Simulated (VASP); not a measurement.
Here is a VASP 6.6.1 calculation.

File INCAR:

```
PREC = Accurate
ENCUT = 520
EDIFF = 1E-6
ISMEAR = 0
SIGMA = 0.1
LREAL = F
LASPH = T
NELM = 80
ALGO = Normal
ISIF = 2
LWAVE = F
LCHARG = F
GGA = CA
NBANDS = 24
```

The input KPOINTS:

```
Automatic mesh
0
Gamma
  18 18 18
```

POSCAR

```
TaAs
1.0
   -1.7026248564      1.7026248564      5.7545627586
    1.7026248564     -1.7026248564      5.7545627586
    1.7026248564      1.7026248564     -5.7545627586
Ta As
2 2
Direct
    0.5003085052      1.0003085052      0.5000000000
    0.7503085052      0.7503085052      0.0000000000
    0.0822909148      0.5822909148      0.5000000000
    0.3322909148      0.3322909148      0.0000000000
```

Potentials or basis: VASP PAW LDA potentials, release 64 (Ta_pv, As).

Run with:

```sh
$ cat potpaw_LDA.64/Ta_pv/POTCAR potpaw_LDA.64/As/POTCAR > POTCAR
$ mpirun -np 1 vasp_std > vasp.out
```

Task: Predict the largest force.

Result: 0.007 eV/Å.

Task: Predict the band gap on the k mesh.

Result: Zero (bands 16 and 17 overlap by 0.06 eV).

Task: What does it give for the pressure?

Result: 1.2 GPa.

Forces in eV/Å, atoms in the order of the input:
```
Ta   0.000  0.000  0.007
Ta   0.000  0.000  0.007
As   0.000  0.000 -0.007
As   0.000  0.000 -0.007
```

Caveat: spin-orbit coupling is left out, which moves the levels of the heavy elements.

Run time: the LDA single point behind this (4 atoms in its input) took 17 min of wall time on one MPI rank of AMD EPYC 9R14 (Zen 4). The host was shared, so the time is rough.
